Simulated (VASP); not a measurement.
A run of VASP 6.6.1:

Contents of POSCAR:

```
Ba
1.0
    2.5384039319      2.5384039319      2.5384039319
   -2.5384039319      2.5384039319      2.5384039319
   -2.5384039319     -2.5384039319      2.5384039319
Ba
1
Direct
    0.0000000000      0.0000000000      0.0000000000
```

INCAR.step1

```
PREC = Accurate
ENCUT = 550
ISMEAR = -1
SIGMA = 0.1
LREAL = F
LASPH = T
NELM = 120
GGA = PE
ALGO = Normal
EDIFF = 1E-5
LWAVE = T
LCHARG = F
GGA_COMPAT = F
IBRION = 2
ISIF = 3
EDIFFG = -0.005
NELMIN = 4
NSW = 100
```

The input INCAR.step2:

```
PREC = Accurate
ENCUT = 550
EDIFF = 1E-7
ISMEAR = -1
SIGMA = 0.1
LREAL = F
LASPH = T
NELM = 120
ALGO = Normal
ISIF = 3
LWAVE = F
LCHARG = F
METAGGA = R2SCAN
LMIXTAU = T
IBRION = 2
NSW = 80
EDIFFG = -0.02
ISTART = 1
GGA_COMPAT = F
NELMIN = 4
```

Contents of KPOINTS:

```
Automatic mesh
0
Gamma
  6 6 6
```

Potentials or basis: VASP PAW PBE potentials, release 64 (Ba_sv).

Launch:

```bash
$ cat potpaw_PBE.64/Ba_sv/POTCAR > POTCAR
$ cp INCAR.step1 INCAR
$ mpirun -np 1 vasp_std > vasp.out
$ cp INCAR.step2 INCAR
$ mpirun -np 1 vasp_std > vasp.out
```

Hardware: 1 thread of Intel Xeon 8481C (shared host).

Task: Estimate the wall time of this run.

Result: Wall time 2.6 min on 1 thread of Intel Xeon 8481C (shared host), peak memory 0.22 GiB. Counts: k points 16, ion steps 2.
